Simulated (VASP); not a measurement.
Set up this calculation in VASP 6.6.1, as the native input.

```
Task                   : relaxation of cell and atoms
Functional             : PBE
Potentials or basis    : VASP PAW PBE potentials, release 64 (Co, Si)
Cutoff                 : 600 eV
k mesh                 : 16 × 16 × 14
Occupations            : gaussian, width 0.1 eV
Spin                   : no spin polarisation
Dipole correction      : no
Further INCAR settings : ALGO = Normal; EDIFF = 1e-07; IBRION = 2; EDIFFG = -0.01; NSW = 80; ISIF = 3
```

The structure of CoSi lies in POSCAR:

```
CoSi
1.0
    2.6168231338      0.0000000000      0.0000000000
    0.0000000000      2.6168231338      0.0000000000
    0.0000000000      0.0000000000      3.1358237220
Co Si
1 1
Direct
    0.0000000000      0.0000000000      0.0000000000
    0.5000000000      0.5000000000      0.5000000000
```

These files were run (other wordings do the same):

INCAR

```
SYSTEM = CoSi
PREC = Accurate
ENCUT = 600
EDIFF = 1E-7
ISMEAR = 0
SIGMA = 0.1
LREAL = .FALSE.
LASPH = .TRUE.
NELM = 80
ALGO = Normal
ISIF = 3
LWAVE = .FALSE.
LCHARG = .FALSE.
GGA = PE
IBRION = 2
NSW = 80
EDIFFG = -0.01
```

KPOINTS

```
regular mesh
0
G
  16 16 14
  0 0 0
```

Potentials or basis: VASP PAW PBE potentials, release 64 (Co, Si).

The run is started by

```sh
$ cat potpaw_PBE.64/Co/POTCAR potpaw_PBE.64/Si/POTCAR > POTCAR
$ mpirun -np 1 vasp_std > vasp.out
```

Results of the run:

The relaxed volume is 10.73 Å³/atom and the relaxed cell is a = 2.616 Å, b = 2.616 Å, c = 3.134 Å, α = 90.00°, β = 90.00°, γ = 90.00°. The space group after relaxing (to 0.1 Å) is P4/mmm (No. 123) and the energy gained by relaxing is 0.0 meV/atom. The ionic steps are 3. The pressure after relaxing is 0.1 GPa and the band gap on the k mesh is zero (an odd number of electrons rules out a gap without spin polarisation).

Caveat: the run has no spin polarisation.

Wall time 2.7 min on 1 thread of Intel Xeon 8259CL (shared host), peak memory 0.25 GiB.
